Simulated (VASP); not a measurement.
Set up this calculation in VASP 6.6.1, as the native input.

```
Task                   : single point
Functional             : PBE
Potentials or basis    : VASP PAW PBE potentials, release 64 (Ga_d, Te, S)
Cutoff                 : 500 eV
k mesh                 : 12 × 12 × 2
Occupations            : gaussian, width 0.02 eV
Spin                   : no spin polarisation
Dipole correction      : no
Further INCAR settings : ALGO = Normal; EDIFF = 1e-06; NBANDS = 41
```

The structure of Ga2TeS5 lies in POSCAR:

```
Ga2TeS5
1.0
    3.6967215017      0.0000000000      0.0000000000
   -1.8483607509      3.2014547312      0.0000000000
    0.0000000000      0.0000000000     15.4251156395
Ga Te S
2 1 5
Direct
    0.3333333333      0.6666666667      0.3115385202
    0.6666666667      0.3333333333      0.0694622511
    0.3333333333      0.6666666667      0.6877578383
    0.6666666667      0.3333333333      0.3769463814
    0.3333333333      0.6666666667      0.1672307318
    0.0000000000      0.0000000000     -0.0036251214
    0.0000000000      0.0000000000      0.5837980473
    0.6666666667      0.3333333333      0.7908913513
```

These files were run (other wordings do the same):

INCAR

```
SYSTEM = Ga2TeS5
PREC     = Accurate       ! precision mode
ENCUT    = 500            ! plane-wave cutoff, eV
EDIFF    = 1E-6           ! SCF threshold, eV
ISMEAR   = 0              ! smearing method
SIGMA    = 0.02           ! smearing width, eV
LREAL    = .FALSE.        ! projectors in reciprocal space
LASPH    = .TRUE.         ! aspherical terms in the spheres
NELM     = 120            ! most SCF steps
ALGO     = Normal         ! electronic algorithm
ISIF     = 2              ! what is computed and relaxed
LWAVE    = .FALSE.        ! write WAVECAR
LCHARG   = .FALSE.        ! write CHGCAR
GGA      = PE             ! functional
NBANDS   = 41             ! bands
GGA_COMPAT= .FALSE.
```

KPOINTS

```
regular mesh
0
G
  12 12 2
  0 0 0
```

Potentials or basis: VASP PAW PBE potentials, release 64 (Ga_d, Te, S).

Launch:

```console
$ cat potpaw_PBE.64/Ga_d/POTCAR potpaw_PBE.64/Te/POTCAR potpaw_PBE.64/S/POTCAR > POTCAR
$ mpirun -np 1 vasp_std > vasp.out
```

It gave:

* Pressure: 0.9 GPa
* Largest force: 0.029 eV/Å
* Band gap on the k mesh: 0.74 eV (least direct gap 1.13 eV)

Caveat: spin-orbit coupling is left out, which moves the levels of the heavy elements; this functional lacks dispersion, which binds layers or chains, so the pressure and a relaxed spacing across them are unreliable.

It took 6.3 min on 1 thread of Oxide Virtual Turin-like Processor (shared host), peak memory 0.39 GiB.
